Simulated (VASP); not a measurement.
# Rb2Se3I (P-4m2) in VASP: single point with PBE

Aim: the single point of Rb2Se3I with PBE.

All numbers are computed with VASP 6.6.1; they aren't measurements. Logs are shortened: lines on timing, memory, paths and dates and some standing lists are left out, and cuts for length are marked.

## 1. The cell of the first run

It takes space group P-4m2 (No. 115, tetragonal). The conventional cell has a = 4.278 Å, b = 4.278 Å, c = 11.698 Å, α = 90.00°, β = 90.00°, γ = 90.00°. Rb (site symmetry 2mm) has 7 Se at 3.20 to 4.08 Å and 2 I at 3.59 Å and 4 Rb at 4.28 Å within 4.3 Å. Within 4.0 Å of Se (site symmetry -4m2) lie 4 I at 3.03 Å and 4 Rb at 3.59 Å. Se (site symmetry 2mm) has 4 Se at 3.06 Å and 5 Rb at 3.20 to 4.08 Å within 4.1 Å. Within 4.0 Å of I (site symmetry -4m2) lie 4 Se at 3.03 Å and 4 Rb at 3.59 Å.

The cell was generated, and may not be a known phase.

## 2. Single point, PBE

File INCAR:

```
SYSTEM = Rb2Se3I
PREC = Accurate ; ENCUT = 500
EDIFF = 1E-6 ; ISMEAR = 0
SIGMA = 0.2 ; LREAL = .FALSE.
LASPH = .TRUE. ; NELM = 120
ALGO = Normal ; ISIF = 2
LWAVE = .FALSE. ; LCHARG = .FALSE.
GGA = PE ; NBANDS = 30
GGA_COMPAT = .FALSE.
```

File KPOINTS:

```
Automatic mesh
0
G
  4 4 2
  0 0 0
```

File POSCAR:

```
Rb2Se3I
1.0
    4.2780832666      0.0000000000      0.0000000000
    0.0000000000      4.2780832666      0.0000000000
    0.0000000000      0.0000000000     11.6984152793
Rb Se I
2 3 1
Direct
    0.0000000000      0.5000000000      0.7533647841
    0.5000000000      0.0000000000      0.2466352159
    0.5000000000      0.5000000000      0.0000000000
    0.0000000000      0.5000000000      0.4801642979
    0.5000000000      0.0000000000      0.5198357021
    0.0000000000      0.0000000000      0.0000000000
```

Potentials or basis: VASP PAW PBE potentials, release 64 (Rb_sv, Se, I).

Started as:

```console
> cat potpaw_PBE.64/Rb_sv/POTCAR potpaw_PBE.64/Se/POTCAR potpaw_PBE.64/I/POTCAR > POTCAR
> mpirun -np 1 vasp_std > vasp.out
```

OUTCAR:

```text
SYSTEM = Rb2Se3I
   PREC = Accurate
   ENCUT = 500
   EDIFF = 1E-6
   ISMEAR = 0
   LREAL = .FALSE.
   LASPH = .TRUE.
   NELM = 120
   ISIF = 2
   GGA = PE

 ion  position               nearest neighbor table
   1  0.000  0.500  0.753-   4 3.20   3 3.59   6 3.59   6 3.59   3 3.59   5 4.08   5 4.08   5 4.08
                             5 4.08
   2  0.500  0.000  0.247-   5 3.20   3 3.59   6 3.59   3 3.59   6 3.59   4 4.08   4 4.08   4 4.08
                             4 4.08
   3  0.500  0.500  0.000-   6 3.03   6 3.03   6 3.03   6 3.03   2 3.59   1 3.59   1 3.59   2 3.59

   4  0.000  0.500  0.480-   1 3.20   2 4.08   2 4.08   2 4.08   2 4.08
   5  0.500  0.000  0.520-   2 3.20   1 4.08   1 4.08   1 4.08   1 4.08
   6  0.000  0.000  0.000-   3 3.03   3 3.03   3 3.03   3 3.03   2 3.59   2 3.59   1 3.59   1 3.59

  LATTYP: Found a simple tetragonal cell.
 ALAT       =     4.2780832666
 C/A-ratio  =     2.7344992022

  Lattice vectors:

 A1 = (   4.2780832666,   0.0000000000,   0.0000000000)
 A2 = (   0.0000000000,   4.2780832666,   0.0000000000)
 A3 = (   0.0000000000,   0.0000000000,  11.6984152793)

Analysis of symmetry for initial positions (statically):
=====================================================================
 Subroutine PRICEL returns:
 Original cell was already a primitive cell.

 Routine SETGRP: Setting up the symmetry group for a
 simple tetragonal supercell.

 Subroutine GETGRP returns: Found  8 space group operations
 (whereof  8 operations were pure point group operations)
 out of a pool of 16 trial point group operations.

The static configuration has the point symmetry D_2d.

Analysis of symmetry for dynamics (positions and initial velocities):
=====================================================================
 Subroutine PRICEL returns:
 Original cell was already a primitive cell.

 Routine SETGRP: Setting up the symmetry group for a
 simple tetragonal supercell.

 Subroutine GETGRP returns: Found  8 space group operations
 (whereof  8 operations were pure point group operations)
 out of a pool of 16 trial point group operations.

The dynamic configuration has the point symmetry D_2d.

 Subroutine INISYM returns: Found  8 space group operations
 (whereof  8 operations are pure point group operations),
 and found     1 'primitive' translations

----------------------------------------------------------------------------------------

                                     Primitive cell

  volume of cell :     214.1044

  direct lattice vectors                    reciprocal lattice vectors
     4.278083267  0.000000000  0.000000000     0.233749541  0.000000000  0.000000000
     0.000000000  4.278083267  0.000000000     0.000000000  0.233749541  0.000000000
     0.000000000  0.000000000 11.698415279     0.000000000  0.000000000  0.085481664

  length of vectors
     4.278083267  4.278083267 11.698415279     0.233749541  0.233749541  0.085481664

  position of ions in fractional coordinates (direct lattice)
     0.000000000  0.500000000  0.753364784
     0.500000000  0.000000000  0.246635216
     0.500000000  0.500000000  0.000000000
     0.000000000  0.500000000  0.480164298
     0.500000000  0.000000000  0.519835702
     0.000000000  0.000000000  0.000000000

  ion indices of the primitive-cell ions
   primitive index   ion index
                 1           1
                 2           2
                 3           3
                 4           4
                 5           5
                 6           6

----------------------------------------------------------------------------------------

 KPOINTS: Automatic mesh

Automatic generation of k-mesh.
 Grid dimensions read from file:
 generate k-points for:    4    4    2

 Generating k-lattice:

  Cartesian coordinates                     Fractional coordinates (reciprocal lattice)
     0.058437385  0.000000000  0.000000000     0.250000000  0.000000000  0.000000000
     0.000000000  0.058437385  0.000000000     0.000000000  0.250000000  0.000000000
     0.000000000  0.000000000  0.042740832     0.000000000  0.000000000  0.500000000

  Length of vectors
     0.058437385  0.058437385  0.042740832

  Shift w.r.t. Gamma in fractional coordinates (k-lattice)
     0.000000000  0.000000000  0.000000000

 Subroutine IBZKPT returns following result:
 ===========================================

 Found     12 irreducible k-points:

 Following reciprocal coordinates:
            Coordinates               Weight
  0.000000  0.000000  0.000000      1.000000
  0.250000  0.000000  0.000000      4.000000
  0.500000  0.000000  0.000000      2.000000
  0.250000  0.250000  0.000000      4.000000
  0.500000  0.250000  0.000000      4.000000
  0.500000  0.500000  0.000000      1.000000
  0.000000  0.000000  0.500000      1.000000
  0.250000  0.000000  0.500000      4.000000
  0.500000  0.000000  0.500000      2.000000
  0.250000  0.250000  0.500000      4.000000
  0.500000  0.250000  0.500000      4.000000
  0.500000  0.500000  0.500000      1.000000
   k-points           NKPTS =     12   k-points in BZ     NKDIM =     12   number of bands    NBANDS=     30
   number of dos      NEDOS =    301   number of ions     NIONS =      6
   total plane-waves  NPLWV =  92160
   dimension x,y,z NGX =    32 NGY =   32 NGZ =   90
   dimension x,y,z NGXF=    64 NGYF=   64 NGZF=  180
   ions per type =               2   3   1
   NGX,Y,Z   is equivalent  to a cutoff of  12.44, 12.44, 12.79 a.u.
   NGXF,Y,Z  is equivalent  to a cutoff of  24.87, 24.87, 25.58 a.u.
 SYSTEM =  Rb2Se3I
   PREC   = accura    normal or accurate (medium, high low for compatibility)
   ISTART =      0    job   : 0-new  1-cont  2-samecut
   ICHARG =      2    charge: 1-file 2-atom 10-const
   ISPIN  =      1    spin polarized calculation?
   LNONCOLLINEAR =      F non collinear calculations
   LSORBIT =      F    spin-orbit coupling
   LASPH  =      T    aspherical Exc in radial PAW
   ENCUT  =  500.0 eV  36.75 Ry    6.06 a.u.   7.80  7.80 21.33*2*pi/ulx,y,z
   NELM   =    120;   NELMIN=  2; NELMDL= -5     # of ELM steps
   EDIFF  = 0.1E-05   stopping-criterion for ELM
   LREAL  =      F    real-space projection
   EDIFFG = 0.1E-04   stopping-criterion for IOM
   NSW    =      0    number of steps for IOM
   IBRION =     -1    ionic relax: 0-MD 1-quasi-New 2-CG
   NFREE  =      0    steps in history (QN), initial steepest desc. (CG)
   ISIF   =      2    stress and relaxation
   ISYM   =      2    0-nonsym 1-usesym 2-fastsym
   POTIM  = 0.5000    time-step for ionic-motion
   TEBEG  =    0.0;   TEEND  =   0.0 temperature during run
   PSTRESS=    0.0 pullay stress
   NELECT =      43.0000    total number of electrons
   NUPDOWN=      -1.0000    fix difference up-down
   EMIN   =  10.00;   EMAX   =-10.00  energy-range for DOS
   EFERMI =   0.00;   METHOD = LEGACY
   ISMEAR =     0;   SIGMA  =   0.20  broadening in eV -4-tet -1-fermi 0-gaus
   EFERMI_NEDOS =   21; number of points for ismear=-14 and -15
   IALGO  =     38    algorithm
   IMIX   =      4    mixing-type and parameters
     AMIX     =   0.40;   BMIX     =  1.00
     AMIX_MAG =   1.60;   BMIX_MAG =  1.00
  volume/ion in A,a.u.               =      35.68       240.81
  Fermi-wavevector in a.u.,A,eV,Ry     =   0.958714  1.811707 12.505562  0.919133
  Thomas-Fermi vector in A             =   2.087846
   LORBIT       =      0    0 simple, 1 ext, 2 COOP (PROOUT), +10 PAW based schemes
   GGA     = PE    functional components
   LHFCALC =     F    Hartree Fock is set to
   AEXX    =    0.0000 exact exchange contribution
   IVDW    =     0    specifies the selected vdW correction
   LEPSILON=     F    determine dielectric tensor
   LRPA    =     F    only Hartree local field effects (RPA)
 non-spin polarized calculation
 Gauss-broadening in eV      SIGMA  =   0.20
  energy-cutoff  :      500.00
  volume of cell :      214.10
 maximum number of plane-waves:      5464
 NGX is ok and might be reduce to    32

 number of electron      42.9999997 magnetization

 Free energy of the ion-electron system (eV)
  ---------------------------------------------------
  ext. energy  EPLUGINS =         0.00000000
  ---------------------------------------------------
  free energy    TOTEN  =       -16.65635559 eV

  energy without entropy =      -16.62479367  energy(sigma->0) =      -16.64057463

 E-fermi :   2.3626     XC(G=0):  -7.9476

 val. band max:        2.1765078734   @ k =   0.2500   0.0000   0.5000
 cond. band min:       2.5454707947   @ k =   0.2500   0.0000   0.0000
 fundamental gap:      0.3689629213
 Fermi energy:         2.3625662701

 k-point     1 :       0.0000    0.0000    0.0000
  band No.  band energies     occupation
      1     -25.1934      2.00000
      2     -25.1928      2.00000
      3     -12.3157      2.00000
      4     -11.3165      2.00000
      5      -9.3683      2.00000
      6      -9.2804      2.00000
[... 22 lines left out ...]
     29       7.0359      0.00000
     30       7.6480      0.00000

 k-point     2 :       0.2500    0.0000    0.0000
  band No.  band energies     occupation
      1     -25.1872      2.00000
      2     -25.1867      2.00000
      3     -11.9692      2.00000
      4     -11.0071      2.00000
      5      -9.5692      2.00000
      6      -9.4862      2.00000
[... 22 lines left out ...]
     29       7.3658      0.00000
     30       7.5830      0.00000

 k-point     3 :       0.5000    0.0000    0.0000
  band No.  band energies     occupation
      1     -25.1810      2.00000
      2     -25.1806      2.00000
      3     -11.3121      2.00000
      4     -10.4259      2.00000
      5     -10.2056      2.00000
      6     -10.1924      2.00000
[... 286 lines left out ...]
     29       6.9883      0.00000
     30       7.0988      0.00000

 k-point    12 :       0.5000    0.5000    0.5000
  band No.  band energies     occupation
      1     -25.1687      2.00000
      2     -25.1687      2.00000
      3     -11.0247      2.00000
      4     -10.0909      2.00000
      5      -9.9982      2.00000
      6      -9.9982      2.00000
[... 22 lines left out ...]
     29       7.6645      0.00000
     30       7.8419      0.00000

------------------------ aborting loop because EDIFF is reached ----------------------------------------

  FORCE on cell =-STRESS in cart. coord.  units (eV):
  Direction    XX          YY          ZZ          XY          YZ          ZX
  --------------------------------------------------------------------------------------
  -------------------------------------------------------------------------------------
  Total        0.0655929      0.0655929      0.3801840      0.0000000     -0.0000000      0.0000000
  in kB        0.4908421      0.4908421      2.8449779      0.0000000     -0.0000000      0.0000000
  external PRESSURE =       1.2755540 kB  Pullay stress =       0.0000000 kB

 VOLUME and BASIS-vectors are now :
 -----------------------------------------------------------------------------
  energy-cutoff  :      500.00
  volume of cell :      214.10
      direct lattice vectors                 reciprocal lattice vectors
     4.278083267  0.000000000  0.000000000     0.233749541  0.000000000  0.000000000
     0.000000000  4.278083267  0.000000000     0.000000000  0.233749541  0.000000000
     0.000000000  0.000000000 11.698415279     0.000000000  0.000000000  0.085481664

 POSITION                                       TOTAL-FORCE (eV/Angst)
 -----------------------------------------------------------------------------------
      0.00000      2.13904      8.81317         0.000000      0.000000     -0.024682
      2.13904      0.00000      2.88524         0.000000      0.000000      0.024682
      2.13904      2.13904      0.00000         0.000000      0.000000      0.000000
      0.00000      2.13904      5.61716         0.000000     -0.000000      0.048738
      2.13904      0.00000      6.08125         0.000000      0.000000     -0.048738
      0.00000      0.00000      0.00000        -0.000000      0.000000      0.000000
 -----------------------------------------------------------------------------------
    total drift:                                0.000000     -0.000000      0.000000

  FREE ENERGIE OF THE ION-ELECTRON SYSTEM (eV)
  ---------------------------------------------------
  free  energy   TOTEN  =       -16.6563555898 eV

  energy  without entropy=      -16.6247936699  energy(sigma->0) =      -16.64057463
```

Run time: 91 s. Hardware: 1 thread of Intel Xeon 8481C, shared host; peak memory 0.31 GiB.

What came out:

```
Free energy            : -16.6564 eV
Pressure               : 0.1 GPa
Largest force          : 0.049 eV/Å
Band gap on the k mesh : zero (an odd number of electrons rules out a gap without spin polarisation)
```

Forces in eV/Å, atoms in the order of the input:
```
Rb   0.000  0.000 -0.025
Rb   0.000  0.000  0.025
Se   0.000  0.000  0.000
Se   0.000  0.000  0.049
Se   0.000  0.000 -0.049
I    0.000  0.000  0.000
```

Caveat: the k points lie up to 0.37 Å⁻¹ apart, too coarse for converged energies and pressures of a metal; spin-orbit coupling is left out, which moves the levels of the heavy elements; an odd number of electrons without spin polarisation forces a metal; a magnetic or distorted state may lie lower.

The gap in the log of VASP goes by the Fermi energy; the results here count the filled bands.